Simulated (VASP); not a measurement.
## LaSi2Ir2: single point with PBE

System: LaSi2Ir2, a slab with vacuum.

```
Ir Si La
1.0
     4.18072    0.00000    0.00000
     2.31541    5.45381    0.00000
     0.00000    0.00000   13.17505
Ir Si La
2 2 1
Direct
  0.31029 0.30677 0.22071
  0.75706 0.42009 0.08940
  0.71986 0.46319 0.28892
  0.33701 0.22936 0.04243
  0.08930 0.80424 0.14410
```

```json
{"Program": "VASP 6.6.1", "Task": "single point", "Functional": "PBE", "Potentials or basis": "VASP PAW PBE potentials, release 64 (Ir, Si, La)", "Cutoff": "400 eV", "k mesh": "4 × 3 × 1", "Occupations": "gaussian, width 0.1 eV", "Spin": "no spin polarisation", "Dipole correction": "no", "Further INCAR settings": "ALGO = Normal; EDIFF = 1e-06; NBANDS = 26; NELMDL = -8"}
```

```yaml
Largest_force: 2.074 eV/Å
Band_gap_on_the_k_mesh: zero (an odd number of electrons rules out a gap without spin polarisation)
```

Forces on the atoms (eV/Å):
```
Ir   0.029  0.374  1.162
Ir  -1.026 -0.703  0.415
Si   0.260 -1.066 -1.761
Si   1.075  1.108  0.427
La  -0.339  0.287 -0.244
```

Levels at points of the mesh, in eV from the Fermi level:
| k point | band 14 | band 15 | band 16 | band 17 | band 18 | band 19 | band 20 | band 21 | band 22 | band 23 |
| --- | --- | --- | --- | --- | --- | --- | --- | --- | --- | --- |
| (0.00, 0.00, 0.00) | -1.56 | -1.23 | -0.76 | -0.69 | -0.46 | 0.32 | 0.51 | 0.71 | 1.90 | 2.11 |
| (0.50, 0.00, 0.00) | -1.97 | -1.76 | -1.20 | -1.17 | -0.58 | 0.10 | 0.59 | 1.16 | 1.38 | 1.53 |

It took 100 s on 1 thread of Intel(R) Xeon(R) Processor (Emerald Rapids), on a shared host, peak memory 0.32 GiB.

Caveat: the k points lie up to 0.41 Å⁻¹ apart, too coarse for converged energies and pressures of a metal; there is no dipole correction, which matters where the two faces differ; spin-orbit coupling is left out, which moves the levels of the heavy elements.
